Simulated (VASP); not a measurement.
Write the native input for VASP 6.6.1 that does the following.

- Task: single point
- Functional: PBE
- Potentials or basis: VASP PAW PBE potentials, release 64 (Al, Sn_d)
- Cutoff: 500 eV
- k mesh: 4 × 4 × 2
- Occupations: gaussian, width 0.2 eV
- Spin: no spin polarisation
- Dipole correction: no
- Further INCAR settings: ALGO = Normal; EDIFF = 1e-06; NBANDS = 36

The structure of Al4Sn3 lies in POSCAR:

```
Al4Sn3
1.0
    5.4126090865      0.0000000000      0.0000000000
   -2.7063045433      4.6874569697      0.0000000000
    0.0000000000      0.0000000000      8.0962076322
Al Sn
4 3
Direct
    0.3333333333      0.6666666667      0.3409495940
    0.6666666667      0.3333333333      0.3409495940
    0.6666666667      0.3333333333      0.6590504060
    0.3333333333      0.6666666667      0.6590504060
    0.0000000000      0.0000000000      0.0000000000
    0.3333333333      0.6666666667      0.0000000000
    0.6666666667      0.3333333333      0.0000000000
```

The cell was generated, and may not be a known phase.

One way to write it, as run:

INCAR

```
SYSTEM = Al4Sn3
PREC     = Accurate       ! precision mode
ENCUT    = 500            ! plane-wave cutoff, eV
EDIFF    = 1E-6           ! SCF threshold, eV
ISMEAR   = 0              ! smearing method
SIGMA    = 0.2            ! smearing width, eV
LREAL    = .False.        ! projectors in reciprocal space
LASPH    = .True.         ! aspherical terms in the spheres
NELM     = 120            ! most SCF steps
ALGO     = Normal         ! electronic algorithm
ISIF     = 2              ! what is computed and relaxed
LWAVE    = .False.        ! write WAVECAR
LCHARG   = .False.        ! write CHGCAR
GGA      = PE             ! functional
NBANDS   = 36             ! bands
GGA_COMPAT= .False.
```

KPOINTS

```
regular mesh
0
Gamma
  4 4 2
  0 0 0
```

Potentials or basis: VASP PAW PBE potentials, release 64 (Al, Sn_d).

Run with:

```sh
$ cat potpaw_PBE.64/Al/POTCAR potpaw_PBE.64/Sn_d/POTCAR > POTCAR
$ mpirun -np 1 vasp_std > vasp.out
```

Results of the run:

| Item | Value |
| --- | --- |
| Pressure | 0.1 GPa |
| Largest force | 0.020 eV/Å |
| Band gap on the k mesh | zero (bands 27 and 28 overlap by 1.88 eV) |

Caveat: the k points lie up to 0.39 Å⁻¹ apart, too coarse for converged energies and pressures of a metal; spin-orbit coupling is left out, which moves the levels of the heavy elements.

Run time: 80 s on 1 thread of Intel Xeon 8481C (shared host), peak memory 0.3 GiB.
